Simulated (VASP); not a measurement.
# Fe (Im-3m) in VASP: single point with LDA

Aim: the single point of Fe with LDA.

Everything below comes from runs of VASP 6.6.1. Logs are shortened: lines on timing, memory, paths and dates and some standing lists are left out, and cuts for length are marked.

**1. The cell of the first run**

The structure is cubic, space group Im-3m (No. 229). The conventional cell has a = 2.752 Å, b = 2.752 Å, c = 2.752 Å, α = 90.00°, β = 90.00°, γ = 90.00°. Fe (site symmetry m-3m) has 14 Fe at 2.38 to 2.75 Å within 3.1 Å.

**2. Single point, LDA, collinear spin, ferromagnetic start**

Contents of INCAR:

```
  ALGO = Normal
  EDIFF = 1E-6
  ENCUT = 600
  GGA = CA
  GGA_COMPAT = F
  ISIF = 2
  ISMEAR = 0
  ISPIN = 2
  LASPH = T
  LCHARG = F
  LMAXMIX = 4
  LORBIT = 11
  LREAL = F
  LWAVE = F
  MAGMOM = 2.61
  NBANDS = 14
  NELM = 200
  PREC = Accurate
  SIGMA = 0.1
```

Contents of KPOINTS:

```
k-points
0
Gamma
  10 10 10
```

Contents of POSCAR:

```
Fe
1.0
   -1.3762269534      1.3762269534      1.3762269534
    1.3762269534     -1.3762269534      1.3762269534
    1.3762269534      1.3762269534     -1.3762269534
Fe
1
Direct
    0.0000000000      0.0000000000      0.0000000000
```

Potentials or basis: VASP PAW LDA potentials, release 64 (Fe).

On the command line:

```
cat potpaw_LDA.64/Fe/POTCAR > POTCAR
mpirun -np 1 vasp_std > vasp.out
```

OUTCAR:

```text
EDIFF = 1E-6
   ENCUT = 600
   GGA = CA
   ISIF = 2
   ISMEAR = 0
   ISPIN = 2
   LASPH = T
   LORBIT = 11
   LREAL = F
   NELM = 200
   PREC = Accurate

 ion  position               nearest neighbor table
   1  0.000  0.000  0.000-

  LATTYP: Found a body centered cubic cell.
 ALAT       =     2.7524539068

  Lattice vectors:

 A1 = (  -1.3762269534,   1.3762269534,   1.3762269534)
 A2 = (   1.3762269534,  -1.3762269534,   1.3762269534)
 A3 = (   1.3762269534,   1.3762269534,  -1.3762269534)

Analysis of symmetry for initial positions (statically):
=====================================================================
 Subroutine PRICEL returns:
 Original cell was already a primitive cell.

 Routine SETGRP: Setting up the symmetry group for a
 body centered cubic supercell.

 Subroutine GETGRP returns: Found 48 space group operations
 (whereof 48 operations were pure point group operations)
 out of a pool of 48 trial point group operations.

The static configuration has the point symmetry O_h .

Analysis of symmetry for dynamics (positions and initial velocities):
=====================================================================
 Subroutine PRICEL returns:
 Original cell was already a primitive cell.

 Routine SETGRP: Setting up the symmetry group for a
 body centered cubic supercell.

 Subroutine GETGRP returns: Found 48 space group operations
 (whereof 48 operations were pure point group operations)
 out of a pool of 48 trial point group operations.

The dynamic configuration has the point symmetry O_h .

Analysis of structural, dynamic, and magnetic symmetry:
=====================================================================
 Subroutine PRICEL returns:
 Original cell was already a primitive cell.

 Routine SETGRP: Setting up the symmetry group for a
 body centered cubic supercell.

 Subroutine GETGRP returns: Found 48 space group operations
 (whereof 48 operations were pure point group operations)
 out of a pool of 48 trial point group operations.

The overall configuration has the point symmetry O_h .

 Subroutine INISYM returns: Found 48 space group operations
 (whereof 48 operations are pure point group operations),
 and found     1 'primitive' translations

----------------------------------------------------------------------------------------

                                     Primitive cell

  volume of cell :      10.4263

  direct lattice vectors                    reciprocal lattice vectors
    -1.376226953  1.376226953  1.376226953     0.000000000  0.363312169  0.363312169
     1.376226953 -1.376226953  1.376226953     0.363312169  0.000000000  0.363312169
     1.376226953  1.376226953 -1.376226953     0.363312169  0.363312169  0.000000000

  length of vectors
     2.383695006  2.383695006  2.383695006     0.513800997  0.513800997  0.513800997

  position of ions in fractional coordinates (direct lattice)
     0.000000000  0.000000000  0.000000000

  ion indices of the primitive-cell ions
   primitive index   ion index
                 1           1

----------------------------------------------------------------------------------------

 KPOINTS: k-points

Automatic generation of k-mesh.
 Grid dimensions read from file:
 generate k-points for:   10   10   10

 Generating k-lattice:

  Cartesian coordinates                     Fractional coordinates (reciprocal lattice)
     0.000000000  0.036331217  0.036331217     0.100000000  0.000000000  0.000000000
     0.036331217  0.000000000  0.036331217     0.000000000  0.100000000  0.000000000
     0.036331217  0.036331217  0.000000000     0.000000000  0.000000000  0.100000000

  Length of vectors
     0.051380100  0.051380100  0.051380100

  Shift w.r.t. Gamma in fractional coordinates (k-lattice)
     0.000000000  0.000000000  0.000000000

 Subroutine IBZKPT returns following result:
 ===========================================

 Found     47 irreducible k-points:

 Following reciprocal coordinates:
            Coordinates               Weight
  0.000000  0.000000  0.000000      1.000000
  0.100000  0.000000  0.000000     12.000000
  0.200000  0.000000  0.000000     12.000000
  0.300000  0.000000  0.000000     12.000000
  0.400000  0.000000  0.000000     12.000000
  0.500000  0.000000  0.000000      6.000000
[... 16 lines left out ...]
  0.300000  0.300000  0.100000      8.000000
 -0.300000  0.300000  0.100000     24.000000
 [... further k-points ...]
   k-points           NKPTS =     47   k-points in BZ     NKDIM =     47   number of bands    NBANDS=     14
   number of dos      NEDOS =    301   number of ions     NIONS =      1
   total plane-waves  NPLWV =   8000
   dimension x,y,z NGX =    20 NGY =   20 NGZ =   20
   dimension x,y,z NGXF=    40 NGYF=   40 NGZF=   40
   ions per type =               1
   NGX,Y,Z   is equivalent  to a cutoff of  13.95, 13.95, 13.95 a.u.
   NGXF,Y,Z  is equivalent  to a cutoff of  27.90, 27.90, 27.90 a.u.
 SYSTEM =  unknown system
   PREC   = accura    normal or accurate (medium, high low for compatibility)
   ISTART =      0    job   : 0-new  1-cont  2-samecut
   ICHARG =      2    charge: 1-file 2-atom 10-const
   ISPIN  =      2    spin polarized calculation?
   LNONCOLLINEAR =      F non collinear calculations
   LSORBIT =      F    spin-orbit coupling
   LASPH  =      T    aspherical Exc in radial PAW
   ENCUT  =  600.0 eV  44.10 Ry    6.64 a.u.   4.76  4.76  4.76*2*pi/ulx,y,z
   NELM   =    200;   NELMIN=  2; NELMDL= -5     # of ELM steps
   EDIFF  = 0.1E-05   stopping-criterion for ELM
   LREAL  =      F    real-space projection
[... 7 lines left out ...]
   TEBEG  =    0.0;   TEEND  =   0.0 temperature during run
   PSTRESS=    0.0 pullay stress
   NELECT =       8.0000    total number of electrons
   NUPDOWN=      -1.0000    fix difference up-down
   EMIN   =  10.00;   EMAX   =-10.00  energy-range for DOS
   EFERMI =   0.00;   METHOD = LEGACY
   ISMEAR =     0;   SIGMA  =   0.10  broadening in eV -4-tet -1-fermi 0-gaus
   EFERMI_NEDOS =   21; number of points for ismear=-14 and -15
   IALGO  =     38    algorithm
   IMIX   =      4    mixing-type and parameters
     AMIX     =   0.40;   BMIX     =  1.00
     AMIX_MAG =   1.60;   BMIX_MAG =  1.00
  volume/ion in A,a.u.               =      10.43        70.36
  Fermi-wavevector in a.u.,A,eV,Ry     =   1.498746  2.832220 30.561954  2.246240
  Thomas-Fermi vector in A             =   2.610465
   LORBIT       =     11    0 simple, 1 ext, 2 COOP (PROOUT), +10 PAW based schemes
   GGA     = CA    functional components
   LHFCALC =     F    Hartree Fock is set to
   AEXX    =    0.0000 exact exchange contribution
   IVDW    =     0    specifies the selected vdW correction
   LEPSILON=     F    determine dielectric tensor
   LRPA    =     F    only Hartree local field effects (RPA)
 spin polarized calculation
 Gauss-broadening in eV      SIGMA  =   0.10
  energy-cutoff  :      600.00
  volume of cell :       10.43
 maximum number of plane-waves:       370
   NGX =  9   NGY =  9   NGZ =  9

 number of electron       7.9999995 magnetization       1.9555547

 Free energy of the ion-electron system (eV)
  ---------------------------------------------------
  ext. energy  EPLUGINS =         0.00000000
  ---------------------------------------------------
  free energy    TOTEN  =        -9.23020924 eV

  energy without entropy =       -9.22559866  energy(sigma->0) =       -9.22790395

 E-fermi :   6.7271     XC(G=0): -13.9087

 val. band max:        6.7220924285   @ k =  -0.2000   0.3000   0.1000
 cond. band min:       6.7725840368   @ k =  -0.2000   0.2000   0.2000
 fundamental gap:      0.0504916082
 Fermi energy:         6.7270818222

 spin component 1

 k-point     1 :       0.0000    0.0000    0.0000
  band No.  band energies     occupation
      1      -2.3978      1.00000
      2       4.1834      1.00000
      3       4.1834      1.00000
      4       4.1834      1.00000
      5       5.7254      1.00000
      6       5.7254      1.00000
      7      32.3401      0.00000
      8      32.3401      0.00000
      9      32.3401      0.00000
     10      38.0652      0.00000
     11      38.0652      0.00000
     12      40.7268      0.00000
     13      40.7268      0.00000
     14      40.7268      0.00000
[... 375 lines left out ...]
 k-point    24 :      -0.3000    0.3000    0.1000
  band No.  band energies     occupation
      1       0.9684      1.00000
      2       3.6015      1.00000
      3       3.9170      1.00000
      4       5.2734      1.00000
      5       6.0264      1.00000
      6       6.3245      1.00000
      7      21.3101      0.00000
      8      27.1016      0.00000
      9      27.8827      0.00000
     10      34.4226      0.00000
     11      35.0431      0.00000
     12      38.0465      0.00000
     13      47.4758      0.00000
     14      47.5861      0.00000

 [... further k-points ...]

 spin component 2

 k-point     1 :       0.0000    0.0000    0.0000
  band No.  band energies     occupation
      1      -2.0297      1.00000
      2       5.7700      1.00000
      3       5.7700      1.00000
      4       5.7700      1.00000
      5       7.8310      0.00000
      6       7.8310      0.00000
      7      32.5067      0.00000
      8      32.5067      0.00000
      9      32.5067      0.00000
     10      38.5346      0.00000
     11      38.5346      0.00000
     12      41.5032      0.00000
     13      41.5032      0.00000
     14      41.5032      0.00000
[... 375 lines left out ...]
 k-point    24 :      -0.3000    0.3000    0.1000
  band No.  band energies     occupation
      1       1.5657      1.00000
      2       5.0957      1.00000
      3       5.3508      1.00000
      4       7.0983      0.00000
      5       7.7463      0.00000
      6       8.3656      0.00000
      7      22.1482      0.00000
      8      27.5613      0.00000
      9      28.5790      0.00000
     10      34.9665      0.00000
     11      35.6499      0.00000
     12      38.5937      0.00000
     13      47.9414      0.00000
     14      48.1055      0.00000

 [... further k-points ...]

------------------------ aborting loop because EDIFF is reached ----------------------------------------

  FORCE on cell =-STRESS in cart. coord.  units (eV):
  Direction    XX          YY          ZZ          XY          YZ          ZX
  --------------------------------------------------------------------------------------
  -------------------------------------------------------------------------------------
  Total       -0.1074921     -0.1074921     -0.1074921      0.0000000     -0.0000000      0.0000000
  in kB      -16.5179859    -16.5179859    -16.5179859      0.0000000     -0.0000000      0.0000000
  external PRESSURE =     -16.5179859 kB  Pullay stress =       0.0000000 kB

 VOLUME and BASIS-vectors are now :
 -----------------------------------------------------------------------------
  energy-cutoff  :      600.00
  volume of cell :       10.43
      direct lattice vectors                 reciprocal lattice vectors
    -1.376226953  1.376226953  1.376226953     0.000000000  0.363312169  0.363312169
     1.376226953 -1.376226953  1.376226953     0.363312169  0.000000000  0.363312169
     1.376226953  1.376226953 -1.376226953     0.363312169  0.363312169  0.000000000

 POSITION                                       TOTAL-FORCE (eV/Angst)
 -----------------------------------------------------------------------------------
      0.00000      0.00000      0.00000         0.000000      0.000000     -0.000000
 -----------------------------------------------------------------------------------
    total drift:                                0.000000     -0.000000      0.000000

  FREE ENERGIE OF THE ION-ELECTRON SYSTEM (eV)
  ---------------------------------------------------
  free  energy   TOTEN  =        -9.2302092405 eV

  energy  without entropy=       -9.2255986583  energy(sigma->0) =       -9.22790395

 total charge

# of ion       s       p       d       tot
------------------------------------------
    1        0.526   0.616   6.329   7.471

 magnetization (x)

# of ion       s       p       d       tot
------------------------------------------
    1       -0.009  -0.037   1.970   1.924
```

It used 18 s of CPU time on 1 thread of Intel Xeon 8481C, on a shared host.

Results:

- Free energy: -9.2302 eV
- Pressure: -1.7 GPa
- Net moment: 1.96 μB per cell
- Site moments: Fe +1.92 μB
- Valence electrons inside the program's atomic spheres: Fe 7.47

Levels at points of the mesh, in eV from the Fermi level:
Spin up:
```
           k point  band 3  band 4  band 5  band 6  band 7  band 8
(0.00, 0.00, 0.00)   -2.54   -2.54   -1.00   -1.00   25.61   25.61
(0.50, 0.00, 0.00)   -0.96   -0.77    0.32    0.57    8.08   18.89
(0.50, 0.50, 0.50)    0.25    0.25    0.25   10.33   10.33   10.33
```
Spin down:
```
           k point  band 1  band 2  band 3  band 4  band 5  band 6
(0.00, 0.00, 0.00)   -8.76   -0.96   -0.96   -0.96    1.10    1.10
(0.50, 0.00, 0.00)   -4.39   -2.37    0.69    1.02    1.39    2.41
(0.50, 0.50, 0.50)   -3.97   -3.97    2.07    2.07    2.07   10.78
```
